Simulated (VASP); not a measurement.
A run of VASP 6.6.1 is set up as follows.

The input INCAR:

```
SYSTEM = CoC18
ALGO     = Normal         ! electronic algorithm
EDIFF    = 1E-7           ! SCF threshold, eV
EDIFFG   = -0.08          ! ionic threshold
ENCUT    = 520            ! plane-wave cutoff, eV
GGA      = PE             ! functional
IBRION   = 2              ! ionic algorithm
ISIF     = 2              ! what is computed and relaxed
ISMEAR   = -1             ! smearing method
ISPIN    = 2              ! spin polarisation
LASPH    = .True.         ! aspherical terms in the spheres
LCHARG   = .False.        ! write CHGCAR
LMAXMIX  = 4              ! l up to which the mixer works
LORBIT   = 11             ! projections on sites
LREAL    = Auto         
LWAVE    = .False.        ! write WAVECAR
MAGMOM   = 0 0 0 0 0 0 0 0 0 0 0 0 0 0 0 0 0 0 1 ! initial moments
NELM     = 150            ! most SCF steps
NSW      = 45             ! ionic steps
PREC     = Accurate       ! precision mode
SIGMA    = 0.02           ! smearing width, eV
```

Contents of KPOINTS:

```
k-points
0
Gamma
  2 2 1
  0 0 0
```

The input POSCAR:

```
CoC18
1.0
    7.3980000000      0.0000000000      0.0000000000
   -3.6990000000      6.4068560000      0.0000000000
    0.0000000000      0.0000000000     11.0000000000
C Co
18 1
Direct
    0.0000000000      0.0000000000      0.0909091000
    0.2222222000      0.1111111000      0.0909091000
    0.0000000000      0.3333333000      0.0909091000
    0.2222222000      0.4444444000      0.0909091000
    0.0000000000      0.6666667000      0.0909091000
    0.2222222000      0.7777778000      0.0909091000
    0.3333333000      0.0000000000      0.0909091000
    0.5555556000      0.1111111000      0.0909091000
    0.3333333000      0.3333333000      0.0909091000
    0.5555556000      0.4444444000      0.0909091000
    0.3333333000      0.6666667000      0.0909091000
    0.5555556000      0.7777778000      0.0909091000
    0.6666667000      0.0000000000      0.0909091000
    0.8888889000      0.1111111000      0.0909091000
    0.6666667000      0.3333333000      0.0909091000
    0.8888889000      0.4444444000      0.0909091000
    0.6666667000      0.6666667000      0.0909091000
    0.8888889000      0.7777778000      0.0909091000
    0.4124450000      0.4905041000      0.2563636000
```

Potentials or basis: VASP PAW PBE potentials, release 64 (C, Co).

The run is started by

```bash
$ cat potpaw_PBE.64/C/POTCAR potpaw_PBE.64/Co/POTCAR > POTCAR
$ mpirun -np 4 vasp_std > vasp.out
```

Question: Predict the site moments.

Answer: C +0.01; Co +1.38 μB.

Question: Predict the net moment.

Answer: 1.86 μB per cell.

Question: Predict the energy gained by relaxing.

Answer: 19.8 meV/atom.

Final structure:
```xyz
19
Lattice="7.3980 0.0000 0.0000 -3.6990 6.4069 0.0000 0.0000 0.0000 11.0000" Properties=species:S:1:pos:R:3 pbc="T T T"
C     3.7028    6.3823    1.0128
C     1.2334    0.6754    1.0024
C     6.1532    2.1061    1.0192
C    -0.0078    2.8204    0.9984
C     4.9320    4.2524    1.0386
C    -1.2455    4.9682    1.0338
C    -1.2361    6.3821    1.0130
C     3.7023    0.6918    1.0180
C     1.2330    2.1026    0.9881
C     2.4740    2.8204    0.9990
C    -0.0084    4.2557    1.0081
C     1.2329    4.9745    1.0084
C     1.2333    6.4001    1.0297
C     6.1626    0.6920    1.0190
C     3.7114    2.1060    1.0189
C     4.9322    2.8207    1.0247
C     2.4746    4.2556    1.0085
C     3.7116    4.9683    1.0335
Co    1.2332    3.5364    2.5458
```

Caveat: the k points lie up to 0.49 Å⁻¹ apart; there is no dipole correction, which matters where the two faces differ.

Run time: the PBE relaxation behind this (19 atoms in its input) took 53 min (wall time) on 4 MPI ranks of Intel Xeon Platinum 8488C (Sapphire Rapids). The host was shared with other jobs, which can slow a run.
